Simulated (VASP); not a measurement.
A run of VASP 6.6.1 is set up as follows.

Contents of INCAR:

```
ALGO = Normal ; EDIFF = 1E-6
ENCUT = 500 ; GGA = PS
GGA_COMPAT = F ; ISIF = 2
ISMEAR = -1 ; LASPH = T
LCHARG = F ; LREAL = F
LWAVE = F ; NBANDS = 24
NELM = 120 ; PREC = Accurate
SIGMA = 0.05
```

File KPOINTS:

```
k-points
0
Gamma
  4 4 4
```

Contents of POSCAR:

```
Ba2SeS
1.0
    4.6244860788      0.0000000000      0.0000000000
    0.0000000000      4.6244860788      0.0000000000
    0.0000000000      0.0000000000      6.5412104349
S Ba Se
1 2 1
Direct
    0.0000000000      0.0000000000      0.0000000000
    0.0000000000      0.0000000000      0.5000000000
    0.5000000000      0.5000000000      0.0000000000
    0.5000000000      0.5000000000      0.5000000000
```

Potentials or basis: VASP PAW PBE potentials, release 64 (S, Ba_sv, Se).

Run with:

```sh
$ cat potpaw_PBE.64/S/POTCAR potpaw_PBE.64/Ba_sv/POTCAR potpaw_PBE.64/Se/POTCAR > POTCAR
$ mpirun -np 1 vasp_std > vasp.out
```

Task: What does it give for the pressure?

Result: -1.2 GPa.

Task: What does it give for the band gap on the k mesh?

Result: 1.90 eV.

Caveat: the PAW data sets were made with another functional, which shifts forces and pressure a little; spin-orbit coupling is left out, which moves the levels of the heavy elements. A k mesh can miss the band edges.

Timing: the PBEsol single point behind this (4 atoms in its input) needed 47 s of wall time on one MPI rank of Intel Xeon 8481C. The host was shared with other jobs, which can slow a run.
